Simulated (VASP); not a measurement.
# Na (C2/m) in VASP: a series of runs

Na is run at these levels: PBE; tasks: single point.

Everything below comes from runs of VASP 6.6.1. Logs are shortened: lines on timing, memory, paths and dates and some standing lists are left out, and cuts for length are marked.

## 1. The cell of the first run

It takes space group C2/m (No. 12, monoclinic). Conventional cell: a = 6.263 Å, b = 3.637 Å, c = 9.418 Å, α = 90.00°, β = 103.07°, γ = 90.00°. Within 4.8 Å of Na (site symmetry 2/m) lie 12 Na at 3.62 to 3.71 Å. Na (site symmetry m) has 12 Na at 3.62 to 3.71 Å within 4.8 Å.

## 2. Single point, PBE

INCAR

```
SYSTEM = Na
ALGO = Fast
EDIFF = 1E-6
ENCUT = 520
GGA = PE
ISIF = 2
ISMEAR = 0
LASPH = .True.
LCHARG = .False.
LREAL = .False.
LWAVE = .False.
NBANDS = 18
NELM = 80
PREC = Accurate
SIGMA = 0.05
```

KPOINTS

```
k-points
0
Gamma
  10 10 4
  0 0 0
```

POSCAR

```
Na
1.0
    3.1313959374     -1.8186525781      0.0000000000
    3.1313959374      1.8186525781      0.0000000000
   -2.1300628118      0.0000000000      9.1736781062
Na
3
Direct
    0.0000000000      0.0000000000      0.0000000000
    0.2224150000      0.2224150000      0.6666760000
    0.7775850000      0.7775850000      0.3333240000
```

Potentials or basis: VASP PAW PBE potentials, release 64 (Na_pv).

Started as:

```console
cat potpaw_PBE.64/Na_pv/POTCAR > POTCAR
mpirun -np 1 vasp_std > vasp.out
```

OUTCAR:

```text
SYSTEM = Na
   EDIFF = 1E-6
   ENCUT = 520
   GGA = PE
   ISIF = 2
   ISMEAR = 0
   LASPH = .True.
   LREAL = .False.
   NELM = 80
   PREC = Accurate

 ion  position               nearest neighbor table
   1  0.000  0.000  0.000-
   2  0.222  0.222  0.667-
   3  0.778  0.778  0.333-

  LATTYP: Found a base centered monoclinic cell.
 ALAT       =     6.2627918748
 B/A-ratio  =     0.5807801423
 C/A-ratio  =     1.5037582021
 COS(beta)  =    -0.2261759492

  Lattice vectors:

 A1 = (   3.1313959374,  -1.8186525781,   0.0000000000)
 A2 = (   3.1313959374,   1.8186525781,   0.0000000000)
 A3 = (  -2.1300628118,   0.0000000000,   9.1736781062)

Analysis of symmetry for initial positions (statically):
=====================================================================
 Subroutine PRICEL returns:
 Original cell was already a primitive cell.

 Routine SETGRP: Setting up the symmetry group for a
 base centered monoclinic supercell.

 Subroutine GETGRP returns: Found  4 space group operations
 (whereof  4 operations were pure point group operations)
 out of a pool of  4 trial point group operations.

The static configuration has the point symmetry C_2h.

Analysis of symmetry for dynamics (positions and initial velocities):
=====================================================================
 Subroutine PRICEL returns:
 Original cell was already a primitive cell.

 Routine SETGRP: Setting up the symmetry group for a
 base centered monoclinic supercell.

 Subroutine GETGRP returns: Found  4 space group operations
 (whereof  4 operations were pure point group operations)
 out of a pool of  4 trial point group operations.

The dynamic configuration has the point symmetry C_2h.

 Subroutine INISYM returns: Found  4 space group operations
 (whereof  4 operations are pure point group operations),
 and found     1 'primitive' translations

----------------------------------------------------------------------------------------

                                     Primitive cell

  volume of cell :     104.4867

  direct lattice vectors                    reciprocal lattice vectors
     3.131395937 -1.818652578  0.000000000     0.159673197 -0.274928816  0.037074981
     3.131395937  1.818652578  0.000000000     0.159673197  0.274928816  0.037074981
    -2.130062812  0.000000000  9.173678106     0.000000000  0.000000000  0.109007531

  length of vectors
     3.621206666  3.621206666  9.417724650     0.320087391  0.320087391  0.109007531

  position of ions in fractional coordinates (direct lattice)
     0.000000000  0.000000000  0.000000000
     0.222415000  0.222415000  0.666676000
     0.777585000  0.777585000  0.333324000

  ion indices of the primitive-cell ions
   primitive index   ion index
                 1           1
                 2           2
                 3           3

----------------------------------------------------------------------------------------

 KPOINTS: k-points

Automatic generation of k-mesh.
 Grid dimensions read from file:
 generate k-points for:   10   10    4

 Generating k-lattice:

  Cartesian coordinates                     Fractional coordinates (reciprocal lattice)
     0.015967320 -0.027492882  0.003707498     0.100000000  0.000000000  0.000000000
     0.015967320  0.027492882  0.003707498     0.000000000  0.100000000  0.000000000
     0.000000000  0.000000000  0.027251883     0.000000000  0.000000000  0.250000000

  Length of vectors
     0.032008739  0.032008739  0.027251883

  Shift w.r.t. Gamma in fractional coordinates (k-lattice)
     0.000000000  0.000000000  0.000000000

 Subroutine IBZKPT returns following result:
 ===========================================

 Found    117 irreducible k-points:

 Following reciprocal coordinates:
            Coordinates               Weight
  0.000000  0.000000  0.000000      1.000000
  0.100000  0.000000  0.000000      4.000000
  0.200000  0.000000  0.000000      4.000000
  0.300000  0.000000 -0.000000      4.000000
  0.400000  0.000000  0.000000      4.000000
  0.500000  0.000000 -0.000000      2.000000
[... 16 lines left out ...]
  0.300000  0.300000 -0.000000      2.000000
  0.400000  0.300000 -0.000000      4.000000
 [... further k-points ...]
   k-points           NKPTS =    117   k-points in BZ     NKDIM =    117   number of bands    NBANDS=     18
   number of dos      NEDOS =    301   number of ions     NIONS =      3
   total plane-waves  NPLWV =  54880
   dimension x,y,z NGX =    28 NGY =   28 NGZ =   70
   dimension x,y,z NGXF=    56 NGYF=   56 NGZF=  140
   ions per type =               3
   NGX,Y,Z   is equivalent  to a cutoff of  12.85, 12.85, 12.36 a.u.
   NGXF,Y,Z  is equivalent  to a cutoff of  25.71, 25.71, 24.71 a.u.
 SYSTEM =  Na
   PREC   = accura    normal or accurate (medium, high low for compatibility)
   ISTART =      0    job   : 0-new  1-cont  2-samecut
   ICHARG =      2    charge: 1-file 2-atom 10-const
   ISPIN  =      1    spin polarized calculation?
   LNONCOLLINEAR =      F non collinear calculations
   LSORBIT =      F    spin-orbit coupling
   LASPH  =      T    aspherical Exc in radial PAW
   ENCUT  =  520.0 eV  38.22 Ry    6.18 a.u.   6.73  6.73 17.51*2*pi/ulx,y,z
   NELM   =     80;   NELMIN=  2; NELMDL= -5     # of ELM steps
   EDIFF  = 0.1E-05   stopping-criterion for ELM
   LREAL  =      F    real-space projection
   EDIFFG = 0.1E-04   stopping-criterion for IOM
   NSW    =      0    number of steps for IOM
   IBRION =     -1    ionic relax: 0-MD 1-quasi-New 2-CG
   NFREE  =      0    steps in history (QN), initial steepest desc. (CG)
   ISIF   =      2    stress and relaxation
   ISYM   =      2    0-nonsym 1-usesym 2-fastsym
   POTIM  = 0.5000    time-step for ionic-motion
   TEBEG  =    0.0;   TEEND  =   0.0 temperature during run
   PSTRESS=    0.0 pullay stress
   NELECT =      21.0000    total number of electrons
   NUPDOWN=      -1.0000    fix difference up-down
   EMIN   =  10.00;   EMAX   =-10.00  energy-range for DOS
   EFERMI =   0.00;   METHOD = LEGACY
   ISMEAR =     0;   SIGMA  =   0.05  broadening in eV -4-tet -1-fermi 0-gaus
   EFERMI_NEDOS =   21; number of points for ismear=-14 and -15
   IALGO  =     68    algorithm
   IMIX   =      4    mixing-type and parameters
     AMIX     =   0.40;   BMIX     =  1.00
     AMIX_MAG =   1.60;   BMIX_MAG =  1.00
  volume/ion in A,a.u.               =      34.83       235.04
  Fermi-wavevector in a.u.,A,eV,Ry     =   0.958946  1.812145 12.511613  0.919578
  Thomas-Fermi vector in A             =   2.088099
   LORBIT       =      0    0 simple, 1 ext, 2 COOP (PROOUT), +10 PAW based schemes
   GGA     = PE    functional components
   LHFCALC =     F    Hartree Fock is set to
   AEXX    =    0.0000 exact exchange contribution
   IVDW    =     0    specifies the selected vdW correction
   LEPSILON=     F    determine dielectric tensor
   LRPA    =     F    only Hartree local field effects (RPA)
 non-spin polarized calculation
 RMM-DIIS sequential band-by-band and
 Gauss-broadening in eV      SIGMA  =   0.05
  energy-cutoff  :      520.00
  volume of cell :      104.49
 maximum number of plane-waves:      2848
   NGX = 13   NGY = 13   NGZ = 35

 number of electron      21.0000003 magnetization

 Free energy of the ion-electron system (eV)
  ---------------------------------------------------
  ext. energy  EPLUGINS =         0.00000000
  ---------------------------------------------------
  free energy    TOTEN  =        -3.92213460 eV

  energy without entropy =       -3.91990101  energy(sigma->0) =       -3.92101781

 E-fermi :   0.4811     XC(G=0):  -6.6664

 val. band max:        0.4780400252   @ k =   0.5000   0.2000   0.2500
 cond. band min:       0.4828743987   @ k =   0.3000   0.1000   0.0000
 fundamental gap:      0.0048343735
 Fermi energy:         0.4810549814

 k-point     1 :       0.0000    0.0000    0.0000
  band No.  band energies     occupation
      1     -24.3681      2.00000
      2     -24.3681      2.00000
      3     -24.3423      2.00000
      4     -24.3421      2.00000
      5     -24.3421      2.00000
      6     -24.3420      2.00000
[... 10 lines left out ...]
     17      11.3925      0.00000
     18      11.4752      0.00000

 k-point     2 :       0.1000    0.0000    0.0000
  band No.  band energies     occupation
      1     -24.3687      2.00000
      2     -24.3664      2.00000
      3     -24.3457      2.00000
      4     -24.3448      2.00000
      5     -24.3432      2.00000
      6     -24.3429      2.00000
[... 10 lines left out ...]
     17      10.4555      0.00000
     18      10.7491      0.00000

 k-point     3 :       0.2000    0.0000    0.0000
  band No.  band energies     occupation
      1     -24.3684      2.00000
      2     -24.3655      2.00000
      3     -24.3541      2.00000
      4     -24.3517      2.00000
      5     -24.3506      2.00000
      6     -24.3457      2.00000
[... 10 lines left out ...]
     17       8.9003      0.00000
     18       9.6239      0.00000

 k-point     4 :       0.3000    0.0000   -0.0000
  band No.  band energies     occupation
      1     -24.3715      2.00000
      2     -24.3701      2.00000
      3     -24.3645      2.00000
      4     -24.3582      2.00000
      5     -24.3532      2.00000
      6     -24.3486      2.00000
[... 10 lines left out ...]
     17       6.8640      0.00000
     18       8.9245      0.00000

 k-point     5 :       0.4000    0.0000    0.0000
  band No.  band energies     occupation
      1     -24.3791      2.00000
      2     -24.3767      2.00000
      3     -24.3738      2.00000
      4     -24.3568      2.00000
      5     -24.3524      2.00000
      6     -24.3508      2.00000
[... 10 lines left out ...]
     17       7.1568      0.00000
     18       7.7119      0.00000

 k-point     6 :       0.5000    0.0000   -0.0000
  band No.  band energies     occupation
      1     -24.3823      2.00000
      2     -24.3795      2.00000
      3     -24.3775      2.00000
      4     -24.3549      2.00000
      5     -24.3524      2.00000
      6     -24.3516      2.00000
[... 10 lines left out ...]
     17       6.6068      0.00000
     18       7.8970      0.00000

 k-point     7 :       0.1000    0.1000    0.0000
  band No.  band energies     occupation
      1     -24.3699      2.00000
      2     -24.3650      2.00000
      3     -24.3453      2.00000
      4     -24.3452      2.00000
      5     -24.3437      2.00000
      6     -24.3425      2.00000
[... 10 lines left out ...]
     17      10.2781      0.00000
     18      10.6185      0.00000

 k-point     8 :       0.2000    0.1000    0.0000
  band No.  band energies     occupation
      1     -24.3696      2.00000
      2     -24.3639      2.00000
      3     -24.3509      2.00000
      4     -24.3496      2.00000
      5     -24.3494      2.00000
      6     -24.3448      2.00000
[... 10 lines left out ...]
     17       8.4513      0.00000
     18       9.2964      0.00000
[... 229 lines left out ...]
     17       5.3571      0.00000
     18       6.0233      0.00000

 k-point    20 :      -0.4000    0.2000    0.0000
  band No.  band energies     occupation
      1     -24.3776      2.00000
      2     -24.3756      2.00000
      3     -24.3729      2.00000
      4     -24.3621      2.00000
      5     -24.3606      2.00000
      6     -24.3542      2.00000
[... 10 lines left out ...]
     17       5.0229      0.00000
     18       6.7050      0.00000

 k-point    21 :      -0.3000    0.2000    0.0000
  band No.  band energies     occupation
      1     -24.3754      2.00000
      2     -24.3745      2.00000
      3     -24.3718      2.00000
      4     -24.3597      2.00000
      5     -24.3584      2.00000
      6     -24.3531      2.00000
[... 10 lines left out ...]
     17       5.8985      0.00000
     18       6.8952      0.00000

 k-point    22 :      -0.2000    0.2000    0.0000
  band No.  band energies     occupation
      1     -24.3716      2.00000
      2     -24.3715      2.00000
      3     -24.3670      2.00000
      4     -24.3563      2.00000
      5     -24.3552      2.00000
      6     -24.3516      2.00000
[... 10 lines left out ...]
     17       6.2385      0.00000
     18       6.8480      0.00000

 k-point    23 :       0.3000    0.3000   -0.0000
  band No.  band energies     occupation
      1     -24.3719      2.00000
      2     -24.3705      2.00000
      3     -24.3645      2.00000
      4     -24.3592      2.00000
      5     -24.3511      2.00000
      6     -24.3504      2.00000
[... 10 lines left out ...]
     17       7.8419      0.00000
     18       7.9696      0.00000

 k-point    24 :       0.4000    0.3000   -0.0000
  band No.  band energies     occupation
      1     -24.3751      2.00000
      2     -24.3738      2.00000
      3     -24.3697      2.00000
      4     -24.3594      2.00000
      5     -24.3534      2.00000
      6     -24.3511      2.00000
[... 10 lines left out ...]
     17       7.0096      0.00000
     18       7.3716      0.00000

 [... further k-points ...]

------------------------ aborting loop because EDIFF is reached ----------------------------------------

  FORCE on cell =-STRESS in cart. coord.  units (eV):
  Direction    XX          YY          ZZ          XY          YZ          ZX
  --------------------------------------------------------------------------------------
  -------------------------------------------------------------------------------------
  Total        0.5209794      0.4596268      0.0430574      0.0000000      0.0000000     -0.1273227
  in kB        7.9885855      7.0478183      0.6602326      0.0000000      0.0000000     -1.9523387
  external PRESSURE =       5.2322122 kB  Pullay stress =       0.0000000 kB

 VOLUME and BASIS-vectors are now :
 -----------------------------------------------------------------------------
  energy-cutoff  :      520.00
  volume of cell :      104.49
      direct lattice vectors                 reciprocal lattice vectors
     3.131395937 -1.818652578  0.000000000     0.159673197 -0.274928816  0.037074981
     3.131395937  1.818652578  0.000000000     0.159673197  0.274928816  0.037074981
    -2.130062812  0.000000000  9.173678106     0.000000000  0.000000000  0.109007531

 POSITION                                       TOTAL-FORCE (eV/Angst)
 -----------------------------------------------------------------------------------
      0.00000      0.00000      0.00000         0.000000      0.000000      0.000000
     -0.02712      0.00000      6.11587         0.001822      0.000000     -0.000362
      4.15985      0.00000      3.05781        -0.001822      0.000000      0.000362
 -----------------------------------------------------------------------------------
    total drift:                               -0.000000      0.000000      0.000000

  FREE ENERGIE OF THE ION-ELECTRON SYSTEM (eV)
  ---------------------------------------------------
  free  energy   TOTEN  =        -3.9221345981 eV

  energy  without entropy=       -3.9199010146  energy(sigma->0) =       -3.92101781
```

Wall time 2.4 min (1 thread of Intel Xeon Platinum 8259CL at 2.50GHz (Skylake/Cascade Lake), shared host); peak memory 0.31 GiB.

What came out:

```
Free energy            : -3.9221 eV
Pressure               : 0.5 GPa
Band gap on the k mesh : zero (an odd number of electrons rules out a gap without spin polarisation)
```

(Part 1 of 2 ends here.)
